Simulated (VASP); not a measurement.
Here is a VASP 6.6.1 calculation.

POSCAR

```
HgTe
1.0
    0.0000000000      6.0869045650      6.0869045650
    6.0869045650      0.0000000000      6.0869045650
    6.0869045650      6.0869045650      0.0000000000
Hg Te
8 8
Direct
    0.0016459926     -0.0009796441     -0.0032044202
    0.0012278819      0.0049052847      0.4952806419
   -0.0019366987      0.4954068965      0.0093442405
   -0.0032421241      0.4957502566      0.5018789875
    0.4977990812     -0.0005453511      0.0004354430
    0.4987971255     -0.0046042286      0.5005725763
    0.5026841586      0.5039136834     -0.0036986780
    0.4977408414      0.5063000359      0.4969018271
    0.2452841973      0.2534908316      0.2521858990
    0.2548696112      0.2491006691      0.7518721464
    0.2496070842      0.7508577556      0.2501303386
    0.2439643967      0.7573557217      0.7481717433
    0.7505898854      0.2551761710      0.2539527248
    0.7507292009      0.2433884061      0.7476916964
    0.7554039908      0.7439388858      0.2562438729
    0.7578575367      0.7464606109      0.7436649370
```

INCAR.step1

```
ALGO = Normal
EDIFF = 1E-4
ENCUT = 520
GGA = PE
ISMEAR = -1
LASPH = T
LCHARG = F
LREAL = Auto
LWAVE = T
NBANDS = 86
NELM = 100
PREC = Accurate
SIGMA = 0.02
```

The input INCAR.step2:

```
ALGO = Normal
EDIFF = 1E-6
ENCUT = 520
ISIF = 2
ISMEAR = -1
ISTART = 1
LASPH = T
LCHARG = T
LELF = T
LMIXTAU = T
LREAL = Auto
LVHAR = T
LWAVE = F
METAGGA = R2SCAN
NBANDS = 86
NELM = 100
PREC = Accurate
SIGMA = 0.02
```

File KPOINTS:

```
k-points
0
Gamma
  2 2 2
```

Potentials or basis: VASP PAW PBE potentials, release 64 (Hg, Te).

Run with:

```sh
$ cat potpaw_PBE.64/Hg/POTCAR potpaw_PBE.64/Te/POTCAR > POTCAR
$ cp INCAR.step1 INCAR
$ mpirun -np 1 vasp_std > vasp.out
$ cp INCAR.step2 INCAR
$ mpirun -np 1 vasp_std > vasp.out
```

Task: What does it give for the pressure?

Result: 1.8 GPa.

Task: Estimate the band gap on the k mesh.

Result: 0.00 eV.

Forces in eV/Å, atoms in the order of the input:
```
Hg   0.130 -0.026  0.051
Hg  -0.054  0.018 -0.067
Hg  -0.109 -0.141  0.079
Hg   0.046  0.139  0.052
Hg  -0.048  0.046 -0.028
Hg   0.091  0.059  0.072
Hg  -0.028 -0.005 -0.009
Hg   0.000  0.039 -0.075
Te  -0.004  0.158  0.251
Te  -0.034 -0.082 -0.043
Te  -0.066 -0.031  0.199
Te  -0.103  0.114 -0.038
Te  -0.188 -0.187 -0.144
Te   0.278  0.121 -0.181
Te   0.125 -0.267  0.055
Te  -0.037  0.043 -0.175
```

Caveat: the k points lie up to 0.45 Å⁻¹ apart; the PAW data sets were made with another functional, which shifts forces and pressure a little; spin-orbit coupling is left out, which moves the levels of the heavy elements. A k mesh can miss the band edges.

Timing: the r2SCAN single point behind this (16 atoms in its input) needed 25 min of wall time on one MPI rank of Intel Xeon Platinum 8488C (Sapphire Rapids). The host was shared with other jobs.
